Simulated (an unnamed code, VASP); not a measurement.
# Two plane-wave programs on SnSe

```
Sn Se
1.0
     0.00000    3.00945    3.00945
     3.00945    0.00000    3.00945
     3.00945    3.00945    0.00000
Sn Se
1 1
Direct
  0.00000 0.00000 0.00000
  0.50000 0.50000 0.50000
```

Alike in both runs: functional r2SCAN; k mesh 12 × 12 × 12; occupations fermi-dirac, width 0.1 eV; no spin polarisation.

The unnamed code relaxed the structure, and its values are those at the end. VASP's run is a single point on that final structure, the one shown.

|  | VASP | unnamed code |
| --- | --- | --- |
| version | VASP 6.6.1 | unnamed code |
| potentials or method | VASP PAW PBE potentials, release 64 (Sn_d, Se) | PAW with the unnamed code's default frozen-core files, scalar-relativistic |
| plane-wave cutoff (eV) | 520 | 500 |
| valence electrons in the cell | 20 | 30 |

```csv
,VASP,unnamed code,unnamed code less VASP
pressure (GPa),0.0,0.0,0.00
```

VASP's potentials were made for PBE, not for r2SCAN. The functional is the same, so the differences come from potentials, cutoffs and numerics. VASP's potentials hold 20 valence electrons a cell and the unnamed code's 30, so a difference there can come from the potentials and not from the codes.

Time and hardware:

|  | unnamed code | VASP |
| --- | --- | --- |
| wall time | 23 s | not given |
| run on | 1 thread | 1 core |
| processor | Intel Xeon 6975P-C (Granite Rapids) | Intel Xeon 6975P-C (Granite Rapids) |
| launch command | `dft run input.yaml --threads 1 --pin off --max-ram 2048MiB --backend cpu --events-out ev --progress --plain --runs-dir out` | `mpirun -np 1 vasp_std > vasp.out` |

Each time is that of a single run on a shared host, so it is rough. The unnamed code's time covers its whole relaxation, of 7 steps. The unnamed code was a development build.
